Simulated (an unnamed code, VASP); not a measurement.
**One calculation of AlCu5, two programs**

Contents of INCAR:

```
SYSTEM = AlCu5
PREC     = Accurate       ! precision mode
ENCUT    = 600            ! plane-wave cutoff, eV
EDIFF    = 1E-6           ! SCF threshold, eV
ISMEAR   = 0              ! smearing method
SIGMA    = 0.1            ! smearing width, eV
LREAL    = .FALSE.        ! projectors in reciprocal space
LASPH    = .TRUE.         ! aspherical terms in the spheres
NELM     = 80             ! most SCF steps
ALGO     = Fast           ! electronic algorithm
ISIF     = 3              ! what is computed and relaxed
LWAVE    = .FALSE.        ! write WAVECAR
LCHARG   = .FALSE.        ! write CHGCAR
GGA      = PE             ! functional
IBRION   = 2              ! ionic algorithm
NSW      = 100            ! ionic steps
EDIFFG   = -0.01          ! ionic threshold
```

The input KPOINTS:

```
Automatic mesh
0
G
  12 12 10
  0 0 0
```

Contents of POSCAR:

```
AlCu5
1.0
    4.4897392000      0.0000000000      0.0000000000
   -2.2448696000      3.8882282000      0.0000000000
    0.0000000000      0.0000000000      4.2340630000
Al Cu
1 5
Direct
    0.0000000000      0.0000000000      0.5000000000
    0.6658680000      0.0000000000      0.0000000000
    0.0000000000      0.6658680000      0.0000000000
    0.3341320000      0.3341320000      0.0000000000
    0.3333333000      0.6666667000      0.5000000000
    0.6666667000      0.3333333000      0.5000000000
```

Input for the unnamed code:

```yaml
crystal:
  lattice:
    - [4.4897392, 0.0, 0.0]
    - [-2.2448696, 3.8882282, 0.0]
    - [0.0, 0.0, 4.234063]
  atoms:
    - { symbol: Al, position: [0.0, 0.0, 0.5] }
    - { symbol: Cu, position: [0.665868, 0.0, 0.0] }
    - { symbol: Cu, position: [0.0, 0.665868, 0.0] }
    - { symbol: Cu, position: [0.334132, 0.334132, 0.0] }
    - { symbol: Cu, position: [0.3333333, 0.6666667, 0.5] }
    - { symbol: Cu, position: [0.6666667, 0.3333333, 0.5] }
basis:
  ecutwfc: 420
kpoints:
  mp_grid: { grid: [12, 12, 10] }
hamiltonian:
  xc: pbe
scf:
  occupations: { method: gaussian, width: 0.1 }
output:
  forces: true
  stress: true
  eigenvalues: true
relax:
  adjacent_minimum: "off"
  f_tol: 0.01
  max_steps: 80
  cell: { stress_tol: 0.05 }
```

Change from the starting cell: relaxed end of: species swapped into the Hf5Sc type (P-62m, No. 189).

Alike in both runs: task relaxation of cell and atoms; functional PBE; k mesh 12 × 12 × 10; occupations gaussian, width 0.1 eV; no spin polarisation.

```csv
,VASP,unnamed code
version,VASP 6.6.1,unnamed code
potentials or method,"VASP PAW PBE potentials, release 64 (Al, Cu)","scalar-relativistic, plane waves, PAW"
plane-wave cutoff (eV),600,420
valence electrons in the cell,58,98
```

VASP gave:

| Property | Result |
| --- | --- |
| gap on the k mesh at the Fermi level, each at its own relaxed structure (eV) | none |
| relaxed volume (Å³/atom) | 12.37 |
| relaxed length of the cell vector where the two differ most in proportion (Å) | 4.240 |

Task: Which values does the unnamed code return?

Result: gap on the k mesh at the Fermi level, each at its own relaxed structure (eV): none; relaxed volume (Å³/atom): 12.32; relaxed length of the cell vector where the two differ most in proportion (Å): 4.234.

A gap of «none» marks a metal or a gap that the smearing closes. VASP's potentials hold 58 valence electrons a cell and the unnamed code's 98, so a difference there can come from the potentials and not from the codes.

Run times:

|  | unnamed code | VASP |
| --- | --- | --- |
| wall time | 39 s | not given |
| run on | 4 threads | 1 core |
| processor | Intel Xeon Platinum 8375C (Ice Lake) | Intel Xeon Platinum 8488C (Sapphire Rapids) |
| launch command | `dft run input.yaml --threads 4 --pin off --max-ram 8192MiB --backend cpu --events-out ev --progress --plain --runs-dir out` | `mpirun -np 1 vasp_std > vasp.out` |

Each run was timed once on a shared host, so it is rough. The unnamed code's time covers its whole relaxation, of 2 steps. The unnamed code was a development build. These times show the scale of the cost.
